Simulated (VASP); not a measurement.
# NiO (Fm-3m) in VASP: further runs, part 2 of 2

VASP 6.6.1.

## 3. Electric field gradients, PBEsol, collinear spin, ferromagnetic start

INCAR reads:

```
PREC = Accurate
ENCUT = 520
EDIFF = 1E-8
ISMEAR = -1
SIGMA = 0.05
LREAL = False
LASPH = True
NELM = 150
ALGO = Normal
ISIF = 2
LWAVE = False
LCHARG = False
ISPIN = 2
MAGMOM = 2 0
LORBIT = 11
LMAXMIX = 4
GGA = PS
LEFG = True
NBANDS = 19
```

KPOINTS reads:

```
regular mesh
0
Gamma
  19 19 19
```

POSCAR reads:

```
NiO
1.0
    0.0000000000      2.0950300000      2.0950300000
    2.0950300000      0.0000000000      2.0950300000
    2.0950300000      2.0950300000      0.0000000000
Ni O
1 1
Direct
    0.0000000000      0.0000000000      0.0000000000
    0.5000000000      0.5000000000      0.5000000000
```

Potentials or basis: VASP PAW PBE potentials, release 64 (Ni, O).

Launch:

```
cat potpaw_PBE.64/Ni/POTCAR potpaw_PBE.64/O/POTCAR > POTCAR
mpirun -np 1 vasp_std > vasp.out
```

OUTCAR:

```text
PREC = Accurate
   ENCUT = 520
   EDIFF = 1E-8
   ISMEAR = -1
   LREAL = False
   LASPH = True
   NELM = 150
   ISIF = 2
   ISPIN = 2
   LORBIT = 11
   GGA = PS

 ion  position               nearest neighbor table
   1  0.000  0.000  0.000-   2 2.10   2 2.10   2 2.10   2 2.10   2 2.10   2 2.10
   2  0.500  0.500  0.500-   1 2.10   1 2.10   1 2.10   1 2.10   1 2.10   1 2.10

  LATTYP: Found a face centered cubic cell.
 ALAT       =     4.1900600000

  Lattice vectors:

 A1 = (   0.0000000000,   2.0950300000,   2.0950300000)
 A2 = (   2.0950300000,   0.0000000000,   2.0950300000)
 A3 = (   2.0950300000,   2.0950300000,   0.0000000000)

Analysis of symmetry for initial positions (statically):
=====================================================================
 Subroutine PRICEL returns:
 Original cell was already a primitive cell.

 Routine SETGRP: Setting up the symmetry group for a
 face centered cubic supercell.

 Subroutine GETGRP returns: Found 48 space group operations
 (whereof 48 operations were pure point group operations)
 out of a pool of 48 trial point group operations.

The static configuration has the point symmetry O_h .

Analysis of symmetry for dynamics (positions and initial velocities):
=====================================================================
 Subroutine PRICEL returns:
 Original cell was already a primitive cell.

 Routine SETGRP: Setting up the symmetry group for a
 face centered cubic supercell.

 Subroutine GETGRP returns: Found 48 space group operations
 (whereof 48 operations were pure point group operations)
 out of a pool of 48 trial point group operations.

The dynamic configuration has the point symmetry O_h .

Analysis of structural, dynamic, and magnetic symmetry:
=====================================================================
 Subroutine PRICEL returns:
 Original cell was already a primitive cell.

 Routine SETGRP: Setting up the symmetry group for a
 face centered cubic supercell.

 Subroutine GETGRP returns: Found 48 space group operations
 (whereof 48 operations were pure point group operations)
 out of a pool of 48 trial point group operations.

The overall configuration has the point symmetry O_h .

 Subroutine INISYM returns: Found 48 space group operations
 (whereof 48 operations are pure point group operations),
 and found     1 'primitive' translations

----------------------------------------------------------------------------------------

                                     Primitive cell

  volume of cell :      18.3908

  direct lattice vectors                    reciprocal lattice vectors
     0.000000000  2.095030000  2.095030000    -0.238660067  0.238660067  0.238660067
     2.095030000  0.000000000  2.095030000     0.238660067 -0.238660067  0.238660067
     2.095030000  2.095030000  0.000000000     0.238660067  0.238660067 -0.238660067

  length of vectors
     2.962819840  2.962819840  2.962819840     0.413371362  0.413371362  0.413371362

[... 108 lines left out ...]
   IVDW    =     0    specifies the selected vdW correction
   LEPSILON=     F    determine dielectric tensor
   LRPA    =     F    only Hartree local field effects (RPA)
 spin polarized calculation
  energy-cutoff  :      520.00
  volume of cell :       18.39
 maximum number of plane-waves:       531
 NGX is ok and might be reduce to    24

 number of electron      16.0000008 magnetization       1.4465499

 Free energy of the ion-electron system (eV)
  ---------------------------------------------------
  ext. energy  EPLUGINS =         0.00000000
  ---------------------------------------------------
  free energy    TOTEN  =       -12.37285093 eV

  energy without entropy =      -12.35938203  energy(sigma->0) =      -12.36611648

 E-fermi :   7.5917     XC(G=0): -12.8846

 val. band max:        7.5910051350   @ k =  -0.3158   0.4737   0.2105
 cond. band min:       7.5918041525   @ k =  -0.2105   0.3158   0.1053
 fundamental gap:      0.0007990175
 Fermi energy:         7.5917032175

 spin component 1

 k-point     1 :       0.0000    0.0000    0.0000
  band No.  band energies     occupation
      1     -12.7020      1.00000
      2       4.5405      1.00000
      3       4.5405      1.00000
      4       4.5405      1.00000
      5       4.8281      1.00000
      6       4.8282      1.00000
[... 517 lines left out ...]
     18      37.8779      0.00000
     19      38.8650      0.00000

 [... further k-points ...]

 spin component 2

 k-point     1 :       0.0000    0.0000    0.0000
  band No.  band energies     occupation
      1     -12.3517      1.00000
      2       4.9507      1.00000
      3       4.9508      1.00000
      4       4.9508      1.00000
      5       5.9045      1.00000
      6       5.9046      1.00000
[... 517 lines left out ...]
     18      38.2579      0.00000
     19      39.3067      0.00000

 [... further k-points ...]

------------------------ aborting loop because EDIFF is reached ----------------------------------------

  FORCE on cell =-STRESS in cart. coord.  units (eV):
  Direction    XX          YY          ZZ          XY          YZ          ZX
  --------------------------------------------------------------------------------------
  -------------------------------------------------------------------------------------
  Total       -1.0774860     -1.0774860     -1.0774860     -0.0000000     -0.0000000     -0.0000000
  in kB      -93.8688478    -93.8688478    -93.8688478     -0.0000000     -0.0000000     -0.0000000
  external PRESSURE =     -93.8688478 kB  Pullay stress =       0.0000000 kB

 VOLUME and BASIS-vectors are now :
 -----------------------------------------------------------------------------
  energy-cutoff  :      520.00
  volume of cell :       18.39
      direct lattice vectors                 reciprocal lattice vectors
     0.000000000  2.095030000  2.095030000    -0.238660067  0.238660067  0.238660067
     2.095030000  0.000000000  2.095030000     0.238660067 -0.238660067  0.238660067
     2.095030000  2.095030000  0.000000000     0.238660067  0.238660067 -0.238660067

 POSITION                                       TOTAL-FORCE (eV/Angst)
 -----------------------------------------------------------------------------------
      0.00000      0.00000      0.00000         0.000000      0.000000      0.000000
      2.09503      2.09503      2.09503        -0.000000     -0.000000     -0.000000
 -----------------------------------------------------------------------------------
    total drift:                                0.000000     -0.000000     -0.000000

  FREE ENERGIE OF THE ION-ELECTRON SYSTEM (eV)
  ---------------------------------------------------
  free  energy   TOTEN  =       -12.3728509255 eV

  energy  without entropy=      -12.3593820273  energy(sigma->0) =      -12.36611648

 Electric field gradients (V/A^2)
---------------------------------------------------------------------
 ion       V_xx      V_yy      V_zz      V_xy      V_xz      V_yz
---------------------------------------------------------------------
   1      -0.000    -0.000    -0.000    -0.002    -0.002    -0.002
   2      -0.000    -0.000    -0.000    -0.002    -0.002    -0.002
---------------------------------------------------------------------

 Electric field gradients after diagonalization (V/A^2)
 (convention: |V_zz| > |V_xx| > |V_yy|)
----------------------------------------------------------------------
 ion       V_xx      V_yy      V_zz     asymmetry (V_yy - V_xx)/ V_zz
----------------------------------------------------------------------
   1       0.002     0.002    -0.005       0.000
   2       0.002     0.002    -0.003       0.000
----------------------------------------------------------------------

           NMR quadrupolar parameters

 Cq : quadrupolar parameter    Cq=e*Q*V_zz/h
 eta: asymmetry parameters     (V_yy - V_xx)/ V_zz
 Q  : nuclear electric quadrupole moment in mb (millibarn)
----------------------------------------------------------------------
 ion       Cq(MHz)       eta       Q (mb)
----------------------------------------------------------------------
   1      -0.000       0.000       1.000
   2      -0.000       0.000       1.000
----------------------------------------------------------------------

 total charge

# of ion       s       p       d       tot
------------------------------------------
    1        0.331   0.398   8.276   9.005
    2        1.555   3.374   0.000   4.929
--------------------------------------------------
tot          1.886   3.772   8.276  13.934

 magnetization (x)

# of ion       s       p       d       tot
------------------------------------------
    1        0.010   0.014   1.177   1.201
    2        0.025   0.185   0.000   0.210
--------------------------------------------------
tot          0.035   0.199   1.177   1.411
```

stdout:

```text
POSCAR found type information on POSCAR NiO
 POSCAR found :  2 types and       2 ions
 scaLAPACK will be used
 -----------------------------------------------------------------------------
|                                                                             |
|                                                                             |
|     You enforced a specific xc type in the INCAR file but a different       |
|     I HOPE YOU KNOW WHAT YOU ARE DOING!                                     |
|                                                                             |
 -----------------------------------------------------------------------------

 LDA part: xc-table for (Slater+PW92), standard interpolation
 POSCAR, INCAR and KPOINTS ok, starting setup
 FFT: planning ... GRIDC
 FFT: planning ... GRID_SOFT
 FFT: planning ... GRID
 WAVECAR not read
 entering main loop
ion   1

ion   2
```

Run time: 1.8 min. Hardware: 1 thread of Intel Xeon Platinum 8488C (Sapphire Rapids), shared host; peak memory 0.24 GiB.

What came out:

```yaml
Free_energy: -12.3729 eV
Pressure: -9.4 GPa
Net_moment: 1.45 μB per cell
Site_moments: Ni +1.20; O +0.21 μB
Largest_electric_field_gradient_by_atom: under 0.05 V/Å² on every atom
Valence_electrons_inside_the_program's_atomic_spheres: Ni 9.01; O 4.93
```

Caveat: the cell stands under tension; the PAW data sets were made with another functional, which shifts forces and pressure a little; a cell with one magnetic atom can't hold antiferromagnetic order, which such compounds often take; semilocal functionals often make such compounds metallic where correlation or magnetic order opens a gap, which also shifts bond lengths.
